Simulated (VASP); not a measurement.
# TiW4 (P6_3/mmc) in VASP: notebook, part 2 of 2

VASP 6.6.1.

### Step 3. Single point, PBE

This run uses another cell than the first one, of 16.56 Å³/atom.

Input file INCAR:

```
SYSTEM = TiW4
  PREC = Accurate
  ENCUT = 520
  EDIFF = 1E-6
  ISMEAR = 0
  SIGMA = 0.1
  LREAL = .False.
  LASPH = .True.
  NELM = 80
  ALGO = Fast
  ISIF = 2
  LWAVE = .False.
  LCHARG = .False.
  GGA = PE
  NBANDS = 79
```

Input file KPOINTS:

```
Automatic mesh
0
Gamma
  12 12 2
  0 0 0
```

Input file POSCAR:

```
TiW4
1.0
    2.7819176749     -0.0000000028      0.0000000000
   -1.3909588350      2.4092113791      0.0000000000
    0.0000000000      0.0000000000     24.7053909189
Ti W
2 8
Direct
    0.3333333333      0.6666666667      0.7500000000
    0.6666666667      0.3333333333      0.2500000000
    0.3333333333      0.6666666667      0.9499922771
    0.3333333333      0.6666666667      0.1500586758
    0.3333333333      0.6666666667      0.3499413242
    0.3333333333      0.6666666667      0.5500077229
    0.6666666667      0.3333333333      0.0500077229
    0.6666666667      0.3333333333      0.4499922771
    0.6666666667      0.3333333333      0.6500586758
    0.6666666667      0.3333333333      0.8499413242
```

Potentials or basis: VASP PAW PBE potentials, release 64 (Ti_sv, W_sv).

Command:

```sh
cat potpaw_PBE.64/Ti_sv/POTCAR potpaw_PBE.64/W_sv/POTCAR > POTCAR
mpirun -np 1 vasp_std > vasp.out
```

OUTCAR:

```text
SYSTEM = TiW4
   PREC = Accurate
   ENCUT = 520
   EDIFF = 1E-6
   ISMEAR = 0
   LREAL = .False.
   LASPH = .True.
   NELM = 80
   ISIF = 2
   GGA = PE

 ion  position               nearest neighbor table
   1  0.333  0.667  0.750-   9 2.95  10 2.95   9 2.95  10 2.95   9 2.95  10 2.95
   2  0.667  0.333  0.250-   4 2.95   5 2.95   4 2.95   5 2.95   4 2.95   5 2.95
   3  0.333  0.667  0.950-   7 2.95   7 2.95   7 2.95  10 2.95  10 2.95  10 2.95
   4  0.333  0.667  0.150-   2 2.95   2 2.95   2 2.95   7 2.95   7 2.95   7 2.95
   5  0.333  0.667  0.350-   2 2.95   2 2.95   2 2.95   8 2.95   8 2.95   8 2.95
   6  0.333  0.667  0.550-   8 2.95   8 2.95   8 2.95   9 2.95   9 2.95   9 2.95
   7  0.667  0.333  0.050-   3 2.95   3 2.95   3 2.95   4 2.95   4 2.95   4 2.95
   8  0.667  0.333  0.450-   6 2.95   6 2.95   6 2.95   5 2.95   5 2.95   5 2.95
   9  0.667  0.333  0.650-   1 2.95   1 2.95   1 2.95   6 2.95   6 2.95   6 2.95
  10  0.667  0.333  0.850-   1 2.95   1 2.95   1 2.95   3 2.95   3 2.95   3 2.95

  LATTYP: Found a hexagonal cell.
 ALAT       =     2.7819176749
 C/A-ratio  =     8.8807052566

  Lattice vectors:

 A1 = (   2.7819176749,  -0.0000000028,   0.0000000000)
 A2 = (  -1.3909588350,   2.4092113791,   0.0000000000)
 A3 = (   0.0000000000,   0.0000000000,  24.7053909189)

Analysis of symmetry for initial positions (statically):
=====================================================================
 Subroutine PRICEL returns:
 Original cell was already a primitive cell.

 Routine SETGRP: Setting up the symmetry group for a
 hexagonal supercell.

 Subroutine GETGRP returns: Found 24 space group operations
 (whereof 12 operations were pure point group operations)
 out of a pool of 24 trial point group operations.

The static configuration has the point symmetry D_3d.
 The point group associated with its full space group is D_6h.

Analysis of symmetry for dynamics (positions and initial velocities):
=====================================================================
 Subroutine PRICEL returns:
 Original cell was already a primitive cell.

 Routine SETGRP: Setting up the symmetry group for a
 hexagonal supercell.

 Subroutine GETGRP returns: Found 24 space group operations
 (whereof 12 operations were pure point group operations)
 out of a pool of 24 trial point group operations.

The dynamic configuration has the point symmetry D_3d.
 The point group associated with its full space group is D_6h.

 Subroutine INISYM returns: Found 24 space group operations
 (whereof 12 operations are pure point group operations),
 and found     1 'primitive' translations

----------------------------------------------------------------------------------------

                                     Primitive cell

  volume of cell :     165.5812

  direct lattice vectors                    reciprocal lattice vectors
     2.781917675 -0.000000003  0.000000000     0.359464268  0.207536791  0.000000000
    -1.390958835  2.409211379  0.000000000     0.000000000  0.415073584  0.000000000
     0.000000000  0.000000000 24.705390919     0.000000000  0.000000000  0.040476996

  length of vectors
[... 79 lines left out ...]
 [... further k-points ...]
   k-points           NKPTS =     38   k-points in BZ     NKDIM =     38   number of bands    NBANDS=     79
   number of dos      NEDOS =    301   number of ions     NIONS =     10
   total plane-waves  NPLWV = 110592
   dimension x,y,z NGX =    24 NGY =   24 NGZ =  192
   dimension x,y,z NGXF=    48 NGYF=   48 NGZF=  384
   ions per type =               2   8
   NGX,Y,Z   is equivalent  to a cutoff of  14.34, 14.34, 12.92 a.u.
   NGXF,Y,Z  is equivalent  to a cutoff of  28.68, 28.68, 25.84 a.u.
 SYSTEM =  TiW4
   PREC   = accura    normal or accurate (medium, high low for compatibility)
   ISTART =      0    job   : 0-new  1-cont  2-samecut
   ICHARG =      2    charge: 1-file 2-atom 10-const
   ISPIN  =      1    spin polarized calculation?
   LNONCOLLINEAR =      F non collinear calculations
   LSORBIT =      F    spin-orbit coupling
   LASPH  =      T    aspherical Exc in radial PAW
   ENCUT  =  520.0 eV  38.22 Ry    6.18 a.u.   5.17  5.17 45.94*2*pi/ulx,y,z
   NELM   =     80;   NELMIN=  2; NELMDL= -5     # of ELM steps
   EDIFF  = 0.1E-05   stopping-criterion for ELM
   LREAL  =      F    real-space projection
   EDIFFG = 0.1E-04   stopping-criterion for IOM
   NSW    =      0    number of steps for IOM
   IBRION =     -1    ionic relax: 0-MD 1-quasi-New 2-CG
   NFREE  =      0    steps in history (QN), initial steepest desc. (CG)
   ISIF   =      2    stress and relaxation
   ISYM   =      2    0-nonsym 1-usesym 2-fastsym
   POTIM  = 0.5000    time-step for ionic-motion
   TEBEG  =    0.0;   TEEND  =   0.0 temperature during run
   PSTRESS=    0.0 pullay stress
   NELECT =     136.0000    total number of electrons
   NUPDOWN=      -1.0000    fix difference up-down
   EMIN   =  10.00;   EMAX   =-10.00  energy-range for DOS
   EFERMI =   0.00;   METHOD = LEGACY
   ISMEAR =     0;   SIGMA  =   0.10  broadening in eV -4-tet -1-fermi 0-gaus
   EFERMI_NEDOS =   21; number of points for ismear=-14 and -15
   IALGO  =     68    algorithm
   IMIX   =      4    mixing-type and parameters
     AMIX     =   0.40;   BMIX     =  1.00
     AMIX_MAG =   1.60;   BMIX_MAG =  1.00
  volume/ion in A,a.u.               =      16.56       111.74
  Fermi-wavevector in a.u.,A,eV,Ry     =   1.533148  2.897230 31.981088  2.350544
  Thomas-Fermi vector in A             =   2.640256
   LORBIT       =      0    0 simple, 1 ext, 2 COOP (PROOUT), +10 PAW based schemes
   GGA     = PE    functional components
   LHFCALC =     F    Hartree Fock is set to
   AEXX    =    0.0000 exact exchange contribution
   IVDW    =     0    specifies the selected vdW correction
   LEPSILON=     F    determine dielectric tensor
   LRPA    =     F    only Hartree local field effects (RPA)
 non-spin polarized calculation
 RMM-DIIS sequential band-by-band and
 Gauss-broadening in eV      SIGMA  =   0.10
  energy-cutoff  :      520.00
  volume of cell :      165.58
 maximum number of plane-waves:      4496
 NGX is ok and might be reduce to    24

 number of electron     136.0000001 magnetization

 Free energy of the ion-electron system (eV)
  ---------------------------------------------------
  ext. energy  EPLUGINS =         0.00000000
  ---------------------------------------------------
  free energy    TOTEN  =      -115.04525535 eV

  energy without entropy =     -114.99111630  energy(sigma->0) =     -115.01818583

 E-fermi :  10.1121     XC(G=0): -13.0479

 val. band max:       10.1030824706   @ k =   0.1667   0.1667   0.5000
 cond. band min:      10.1297315450   @ k =   0.2500   0.0833   0.0000
 fundamental gap:      0.0266490744
 Fermi energy:        10.1121179166

 k-point     1 :       0.0000    0.0000    0.0000
  band No.  band energies     occupation
      1     -63.6622      2.00000
      2     -63.6622      2.00000
      3     -63.6331      2.00000
      4     -63.6331      2.00000
      5     -63.5998      2.00000
      6     -63.5998      2.00000
[... 1957 lines left out ...]
     78      12.5909      0.00000
     79      12.8747      0.00000

 [... further k-points ...]

------------------------ aborting loop because EDIFF is reached ----------------------------------------

  FORCE on cell =-STRESS in cart. coord.  units (eV):
  Direction    XX          YY          ZZ          XY          YZ          ZX
  --------------------------------------------------------------------------------------
  -------------------------------------------------------------------------------------
  Total        0.3763103      0.3763103      0.1756317      0.0000000      0.0000000      0.0000000
  in kB        3.6412108      3.6412108      1.6994276      0.0000000      0.0000000      0.0000000
  external PRESSURE =       2.9939498 kB  Pullay stress =       0.0000000 kB

 VOLUME and BASIS-vectors are now :
 -----------------------------------------------------------------------------
  energy-cutoff  :      520.00
  volume of cell :      165.58
      direct lattice vectors                 reciprocal lattice vectors
     2.781917675 -0.000000003  0.000000000     0.359464268  0.207536791  0.000000000
    -1.390958835  2.409211379  0.000000000     0.000000000  0.415073584  0.000000000
     0.000000000  0.000000000 24.705390919     0.000000000  0.000000000  0.040476996

 POSITION                                       TOTAL-FORCE (eV/Angst)
 -----------------------------------------------------------------------------------
      0.00000      1.60614     18.52904        -0.000000     -0.000000      0.000000
      1.39096      0.80307      6.17635        -0.000000      0.000000      0.000000
      0.00000      1.60614     23.46993         0.000000     -0.000000     -0.000519
      0.00000      1.60614      3.70726         0.000000     -0.000000      0.020571
      0.00000      1.60614      8.64544         0.000000     -0.000000     -0.020571
      0.00000      1.60614     13.58816        -0.000000     -0.000000      0.000519
      1.39096      0.80307      1.23546         0.000000      0.000000      0.000519
      1.39096      0.80307     11.11724         0.000000      0.000000     -0.000519
      1.39096      0.80307     16.05995         0.000000      0.000000      0.020571
      1.39096      0.80307     20.99813        -0.000000      0.000000     -0.020571
 -----------------------------------------------------------------------------------
    total drift:                               -0.000001      0.000000     -0.000000

  FREE ENERGIE OF THE ION-ELECTRON SYSTEM (eV)
  ---------------------------------------------------
  free  energy   TOTEN  =      -115.0452553549 eV

  energy  without entropy=     -114.9911162971  energy(sigma->0) =     -115.01818583
```

Run time: 23 min. Hardware: 1 thread of Intel Xeon Platinum 8259CL at 2.50GHz (Skylake/Cascade Lake), shared host; peak memory 0.56 GiB.

Results:

- Free energy: -115.0453 eV
- Pressure: 0.3 GPa
- Largest force: 0.021 eV/Å
- Band gap on the k mesh: zero (bands 68 and 69 overlap by 1.07 eV)

Forces in eV/Å, atoms in the order of the input:
```
Ti   0.000  0.000  0.000
Ti   0.000  0.000  0.000
W    0.000  0.000 -0.001
W    0.000  0.000  0.021
W    0.000  0.000 -0.021
W    0.000  0.000  0.001
W    0.000  0.000  0.001
W    0.000  0.000 -0.001
W    0.000  0.000  0.021
W    0.000  0.000 -0.021
```

Levels at points of the mesh, in eV from the Fermi level:
```
           k point  band 64  band 65  band 66  band 67  band 68  band 69  band 70  band 71  band 72  band 73
(0.00, 0.00, 0.00)    -0.35    -0.35    -0.33    -0.21    -0.21    -0.19    -0.19    -0.16    -0.16     0.03
(0.50, 0.00, 0.00)     0.04     0.15     0.37     0.63     0.64     0.81     1.03     1.03     1.08     1.49
(0.00, 0.00, 0.50)    -0.37    -0.37    -0.37    -0.22    -0.22    -0.18    -0.18    -0.18    -0.18     0.04
(0.50, 0.00, 0.50)     0.09     0.12     0.12     0.44     0.44     0.82     0.82     1.38     1.38     1.66
```

Caveat: spin-orbit coupling is left out, which moves the levels of the heavy elements.

The gap in the log of VASP goes by the Fermi energy; the results here count the filled bands.